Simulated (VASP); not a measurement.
# SiB2 (Pmmn) in VASP: single point with PBE

Aim: the single point of SiB2 with PBE.

All numbers are computed with VASP 6.6.1; they aren't measurements. Logs are shortened: lines on timing, memory, paths and dates and some standing lists are left out, and cuts for length are marked.

### Step 1. The cell of the first run

It takes space group Pmmn (No. 59, orthorhombic). Conventional cell: a = 2.958 Å, b = 4.767 Å, c = 3.737 Å, α = 90.00°, β = 90.00°, γ = 90.00°. Si (site symmetry mm2) has 8 B at 2.03 to 2.27 Å within 2.7 Å. Within 2.4 Å of B (site symmetry m) lie 3 B at 1.78 to 1.88 Å and 4 Si at 2.03 to 2.27 Å.

### Step 2. Single point, PBE

Input file INCAR:

```
SYSTEM = SiB2
ALGO = Fast
EDIFF = 1E-6
ENCUT = 520
GGA = PE
ISIF = 2
ISMEAR = 0
LASPH = .True.
LCHARG = .False.
LREAL = .False.
LWAVE = .False.
NBANDS = 19
NELM = 60
PREC = Accurate
SIGMA = 0.1
```

Input file KPOINTS:

```
k-points
0
Gamma
  10 6 8
  0 0 0
```

Input file POSCAR:

```
SiB2
1.0
    2.9576783129      0.0000000000      0.0000000000
    0.0000000000      4.7668180284      0.0000000000
    0.0000000000      0.0000000000      3.7365125572
Si B
2 4
Direct
    0.5000000000      0.5000000000      0.1321096069
    0.0000000000      0.0000000000      0.8678903931
    0.5000000000      0.6971620872      0.6147649173
    0.5000000000      0.3028379128      0.6147649173
    0.0000000000      0.1971620872      0.3852350827
    0.0000000000      0.8028379128      0.3852350827
```

Potentials or basis: VASP PAW PBE potentials, release 64 (Si, B).

The run is started by

```
$ cat potpaw_PBE.64/Si/POTCAR potpaw_PBE.64/B/POTCAR > POTCAR
$ mpirun -np 1 vasp_std > vasp.out
```

OUTCAR:

```text
SYSTEM = SiB2
   EDIFF = 1E-6
   ENCUT = 520
   GGA = PE
   ISIF = 2
   ISMEAR = 0
   LASPH = .True.
   LREAL = .False.
   NELM = 60
   PREC = Accurate

 ion  position               nearest neighbor table
   1  0.500  0.500  0.132-   3 2.03   4 2.03   3 2.15   4 2.15   5 2.27   6 2.27   5 2.27   6 2.27
                             2 2.97   2 2.97   2 2.97   2 2.97
   2  0.000  0.000  0.868-   5 2.03   6 2.03   5 2.15   6 2.15   3 2.27   4 2.27   3 2.27   4 2.27
                             1 2.97   1 2.97   1 2.97   1 2.97
   3  0.500  0.697  0.615-   6 1.78   6 1.78   4 1.88   1 2.03   1 2.15   2 2.27   2 2.27
   4  0.500  0.303  0.615-   5 1.78   5 1.78   3 1.88   1 2.03   1 2.15   2 2.27   2 2.27
   5  0.000  0.197  0.385-   4 1.78   4 1.78   6 1.88   2 2.03   2 2.15   1 2.27   1 2.27
   6  0.000  0.803  0.385-   3 1.78   3 1.78   5 1.88   2 2.03   2 2.15   1 2.27   1 2.27

  LATTYP: Found a simple orthorhombic cell.
 ALAT       =     2.9576783129
 B/A-ratio  =     1.2633262180
 C/A-ratio  =     1.6116756199

  Lattice vectors:

 A1 = (  -2.9576783129,   0.0000000000,   0.0000000000)
 A2 = (   0.0000000000,   0.0000000000,   3.7365125572)
 A3 = (   0.0000000000,   4.7668180284,   0.0000000000)

Analysis of symmetry for initial positions (statically):
=====================================================================
 Subroutine PRICEL returns:
 Original cell was already a primitive cell.

 Routine SETGRP: Setting up the symmetry group for a
 simple orthorhombic supercell.

 Subroutine GETGRP returns: Found  8 space group operations
 (whereof  4 operations were pure point group operations)
 out of a pool of  8 trial point group operations.

The static configuration has the point symmetry C_2v.
 The point group associated with its full space group is D_2h.

Analysis of symmetry for dynamics (positions and initial velocities):
=====================================================================
 Subroutine PRICEL returns:
 Original cell was already a primitive cell.

 Routine SETGRP: Setting up the symmetry group for a
 simple orthorhombic supercell.

 Subroutine GETGRP returns: Found  8 space group operations
 (whereof  4 operations were pure point group operations)
 out of a pool of  8 trial point group operations.

The dynamic configuration has the point symmetry C_2v.
 The point group associated with its full space group is D_2h.

 Subroutine INISYM returns: Found  8 space group operations
 (whereof  4 operations are pure point group operations),
 and found     1 'primitive' translations

----------------------------------------------------------------------------------------

                                     Primitive cell

  volume of cell :      52.6800

  direct lattice vectors                    reciprocal lattice vectors
     2.957678313  0.000000000  0.000000000     0.338103030  0.000000000  0.000000000
     0.000000000  4.766818028  0.000000000     0.000000000  0.209783548  0.000000000
     0.000000000  0.000000000  3.736512557     0.000000000  0.000000000  0.267629236

  length of vectors
     2.957678313  4.766818028  3.736512557     0.338103030  0.209783548  0.267629236

  position of ions in fractional coordinates (direct lattice)
     0.500000000  0.500000000  0.132109607
     0.000000000  0.000000000  0.867890393
     0.500000000  0.697162087  0.614764917
     0.500000000  0.302837913  0.614764917
     0.000000000  0.197162087  0.385235083
     0.000000000  0.802837913  0.385235083

  ion indices of the primitive-cell ions
   primitive index   ion index
                 1           1
                 2           2
                 3           3
                 4           4
                 5           5
                 6           6

----------------------------------------------------------------------------------------

 KPOINTS: k-points

Automatic generation of k-mesh.
 Grid dimensions read from file:
 generate k-points for:   10    6    8

 Generating k-lattice:

  Cartesian coordinates                     Fractional coordinates (reciprocal lattice)
     0.033810303  0.000000000  0.000000000     0.100000000  0.000000000  0.000000000
     0.000000000  0.034963925  0.000000000     0.000000000  0.166666667  0.000000000
     0.000000000  0.000000000  0.033453654     0.000000000  0.000000000  0.125000000

  Length of vectors
     0.033810303  0.034963925  0.033453654

  Shift w.r.t. Gamma in fractional coordinates (k-lattice)
     0.000000000  0.000000000  0.000000000

 Subroutine IBZKPT returns following result:
 ===========================================

 Found    120 irreducible k-points:

 Following reciprocal coordinates:
            Coordinates               Weight
  0.000000  0.000000  0.000000      1.000000
  0.100000  0.000000  0.000000      2.000000
  0.200000  0.000000  0.000000      2.000000
  0.300000  0.000000  0.000000      2.000000
  0.400000  0.000000  0.000000      2.000000
  0.500000  0.000000  0.000000      1.000000
[... 16 lines left out ...]
  0.400000  0.500000  0.000000      2.000000
  0.500000  0.500000  0.000000      1.000000
 [... further k-points ...]
   k-points           NKPTS =    120   k-points in BZ     NKDIM =    120   number of bands    NBANDS=     19
   number of dos      NEDOS =    301   number of ions     NIONS =      6
   total plane-waves  NPLWV =  24192
   dimension x,y,z NGX =    24 NGY =   36 NGZ =   28
   dimension x,y,z NGXF=    48 NGYF=   72 NGZF=   56
   ions per type =               2   4
   NGX,Y,Z   is equivalent  to a cutoff of  13.49, 12.56, 12.46 a.u.
   NGXF,Y,Z  is equivalent  to a cutoff of  26.98, 25.11, 24.92 a.u.
 SYSTEM =  SiB2
   PREC   = accura    normal or accurate (medium, high low for compatibility)
   ISTART =      0    job   : 0-new  1-cont  2-samecut
   ICHARG =      2    charge: 1-file 2-atom 10-const
   ISPIN  =      1    spin polarized calculation?
   LNONCOLLINEAR =      F non collinear calculations
   LSORBIT =      F    spin-orbit coupling
   LASPH  =      T    aspherical Exc in radial PAW
   ENCUT  =  520.0 eV  38.22 Ry    6.18 a.u.   5.50  8.86  6.95*2*pi/ulx,y,z
   NELM   =     60;   NELMIN=  2; NELMDL= -5     # of ELM steps
   EDIFF  = 0.1E-05   stopping-criterion for ELM
   LREAL  =      F    real-space projection
   EDIFFG = 0.1E-04   stopping-criterion for IOM
   NSW    =      0    number of steps for IOM
   IBRION =     -1    ionic relax: 0-MD 1-quasi-New 2-CG
   NFREE  =      0    steps in history (QN), initial steepest desc. (CG)
   ISIF   =      2    stress and relaxation
   ISYM   =      2    0-nonsym 1-usesym 2-fastsym
   POTIM  = 0.5000    time-step for ionic-motion
   TEBEG  =    0.0;   TEEND  =   0.0 temperature during run
   PSTRESS=    0.0 pullay stress
   NELECT =      20.0000    total number of electrons
   NUPDOWN=      -1.0000    fix difference up-down
   EMIN   =  10.00;   EMAX   =-10.00  energy-range for DOS
   EFERMI =   0.00;   METHOD = LEGACY
   ISMEAR =     0;   SIGMA  =   0.10  broadening in eV -4-tet -1-fermi 0-gaus
   EFERMI_NEDOS =   21; number of points for ismear=-14 and -15
   IALGO  =     68    algorithm
   IMIX   =      4    mixing-type and parameters
     AMIX     =   0.40;   BMIX     =  1.00
     AMIX_MAG =   1.60;   BMIX_MAG =  1.00
  volume/ion in A,a.u.               =       8.78        59.25
  Fermi-wavevector in a.u.,A,eV,Ry     =   1.185413  2.240105 19.118945  1.405203
  Thomas-Fermi vector in A             =   2.321607
   LORBIT       =      0    0 simple, 1 ext, 2 COOP (PROOUT), +10 PAW based schemes
   GGA     = PE    functional components
   LHFCALC =     F    Hartree Fock is set to
   AEXX    =    0.0000 exact exchange contribution
   IVDW    =     0    specifies the selected vdW correction
   LEPSILON=     F    determine dielectric tensor
   LRPA    =     F    only Hartree local field effects (RPA)
 non-spin polarized calculation
 RMM-DIIS sequential band-by-band and
 Gauss-broadening in eV      SIGMA  =   0.10
  energy-cutoff  :      520.00
  volume of cell :       52.68
 maximum number of plane-waves:      1442
 NGX is ok and might be reduce to    24
   NGX = 11   NGY = 17   NGZ = 13

 number of electron      20.0000000 magnetization

 Free energy of the ion-electron system (eV)
  ---------------------------------------------------
  ext. energy  EPLUGINS =         0.00000000
  ---------------------------------------------------
  free energy    TOTEN  =       -34.83864301 eV

  energy without entropy =      -34.83490097  energy(sigma->0) =      -34.83677199

 E-fermi :   9.6772     XC(G=0): -11.8502

 val. band max:        9.6665675082   @ k =   0.2000   0.0000   0.1250
 cond. band min:       9.6978220901   @ k =   0.3000   0.0000   0.1250
 fundamental gap:      0.0312545819
 Fermi energy:         9.6772281449

 k-point     1 :       0.0000    0.0000    0.0000
  band No.  band energies     occupation
      1      -6.6681      2.00000
      2      -1.4405      2.00000
      3      -0.9328      2.00000
      4       2.4617      2.00000
      5       2.5048      2.00000
      6       5.6111      2.00000
[... 11 lines left out ...]
     18      16.5933      0.00000
     19      18.5894      0.00000

 k-point     2 :       0.1000    0.0000    0.0000
  band No.  band energies     occupation
      1      -6.5235      2.00000
      2      -1.3214      2.00000
      3      -0.8035      2.00000
      4       2.5639      2.00000
      5       2.6195      2.00000
      6       4.6558      2.00000
[... 11 lines left out ...]
     18      17.2826      0.00000
     19      18.8970      0.00000

 k-point     3 :       0.2000    0.0000    0.0000
  band No.  band energies     occupation
      1      -6.0914      2.00000
      2      -1.0197      2.00000
      3      -0.4166      2.00000
      4       2.6803      2.00000
      5       2.9493      2.00000
      6       3.1129      2.00000
[... 434 lines left out ...]
      1      -3.1262      2.00000
      2      -3.1262      2.00000
      3       0.1635      2.00000
      4       0.1635      2.00000
      5       4.4634      2.00000
      6       4.4634      2.00000
[... 11 lines left out ...]
     18      18.4294      0.00000
     19      18.8313      0.00000

 k-point    24 :       0.5000    0.5000    0.0000
  band No.  band energies     occupation
      1      -2.4670      2.00000
      2      -2.4670      2.00000
      3      -0.7441      2.00000
      4      -0.7441      2.00000
      5       4.6568      2.00000
      6       4.6568      2.00000
[... 11 lines left out ...]
     18      18.8337      0.00000
     19      18.9544      0.00000

 [... further k-points ...]

------------------------ aborting loop because EDIFF is reached ----------------------------------------

  FORCE on cell =-STRESS in cart. coord.  units (eV):
  Direction    XX          YY          ZZ          XY          YZ          ZX
  --------------------------------------------------------------------------------------
  -------------------------------------------------------------------------------------
  Total        0.0029732     -0.0110439     -0.0523217      0.0000000      0.0000000      0.0000000
  in kB        0.0904236     -0.3358820     -1.5912788      0.0000000      0.0000000      0.0000000
  external PRESSURE =      -0.6122457 kB  Pullay stress =       0.0000000 kB

 VOLUME and BASIS-vectors are now :
 -----------------------------------------------------------------------------
  energy-cutoff  :      520.00
  volume of cell :       52.68
      direct lattice vectors                 reciprocal lattice vectors
     2.957678313  0.000000000  0.000000000     0.338103030  0.000000000  0.000000000
     0.000000000  4.766818028  0.000000000     0.000000000  0.209783548  0.000000000
     0.000000000  0.000000000  3.736512557     0.000000000  0.000000000  0.267629236

 POSITION                                       TOTAL-FORCE (eV/Angst)
 -----------------------------------------------------------------------------------
      1.47884      2.38341      0.49363        -0.000000     -0.000000      0.002139
      0.00000      0.00000      3.24288        -0.000000     -0.000000     -0.002139
      1.47884      3.32324      2.29708        -0.000000      0.000065      0.004021
      1.47884      1.44357      2.29708        -0.000000     -0.000065      0.004021
      0.00000      0.93984      1.43944        -0.000000      0.000065     -0.004021
      0.00000      3.82698      1.43944         0.000000     -0.000065     -0.004021
 -----------------------------------------------------------------------------------
    total drift:                                0.000000     -0.000000      0.000000

  FREE ENERGIE OF THE ION-ELECTRON SYSTEM (eV)
  ---------------------------------------------------
  free  energy   TOTEN  =       -34.8386430087 eV

  energy  without entropy=      -34.8349009676  energy(sigma->0) =      -34.83677199
```

Wall time 72 s (1 thread of Oxide Virtual Turin-like, shared host); peak memory 0.19 GiB.

What came out:

```
Free energy            : -34.8386 eV
Pressure               : -0.1 GPa
Largest force          : 0.004 eV/Å
Band gap on the k mesh : zero (bands 10 and 11 overlap by 3.83 eV)
```

Forces on the atoms (eV/Å):
```
Si   0.000  0.000  0.002
Si   0.000  0.000 -0.002
B    0.000  0.000  0.004
B    0.000  0.000  0.004
B    0.000  0.000 -0.004
B    0.000  0.000 -0.004
```

The gap in the log of VASP goes by the Fermi energy; the results here count the filled bands.